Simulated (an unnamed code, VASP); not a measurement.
**One calculation of HfCS2O, two programs**

```
CELL_PARAMETERS angstrom
3.51289 0.00000 0.00000
-1.75645 3.04225 0.00000
0.00000 0.00000 22.09000
ATOMIC_POSITIONS crystal
Hf 0.00000 0.00000 0.25215
S 0.33333 0.66667 0.32322
S 0.33333 0.66667 0.18108
O 0.66667 0.83333 0.48167
C 0.66667 0.83333 0.53373
```

Alike in both runs: task single point; functional PBE; dispersion D3(BJ); k mesh 9 × 9 × 1; occupations gaussian, width 0.05 eV; no spin polarisation.

|  | VASP | unnamed code |
| --- | --- | --- |
| version | VASP 6.6.1 | unnamed code |
| potentials or method | VASP PAW PBE potentials, release 64 (Hf_pv, S, O, C), cutoff 520 eV | scalar-relativistic, plane waves, PAW |
| valence electrons in the cell | 32 | 48 |

|  | VASP | unnamed code | unnamed code less VASP |
| --- | --- | --- | --- |
| gap on the k mesh at the Fermi level (eV) | 1.10 | 1.09 | -0.010 |
| least direct gap on the mesh (eV) | 1.42 | 1.41 | -0.013 |
| rms of the force components (eV/Å) | 0.265 | 0.560 | +0.2950 |

Atom by atom the forces differ by 0.297 eV/Å (rms over components). One of these differences is far larger than is usual between the two programs; its cause wasn't traced. VASP's potentials hold 32 valence electrons a cell and the unnamed code's 48, so a difference there can come from the potentials and not from the codes.

Neither program's run includes spin-orbit coupling. Noted on VASP's run: the standard files for N, O and F lose accuracy on very short bonds.

Time and hardware:

- unnamed code: 17 s of wall time on 1 thread of an Intel Xeon Platinum 8488C (Sapphire Rapids), started by `dft run input.yaml --threads 1 --pin off --max-ram 3072MiB --backend cpu --events-out ev --progress --plain --runs-dir out`.

Each run was timed once on a host shared with other jobs, which can slow it. A run may also have computed things that aren't shown. The unnamed code was a development build.
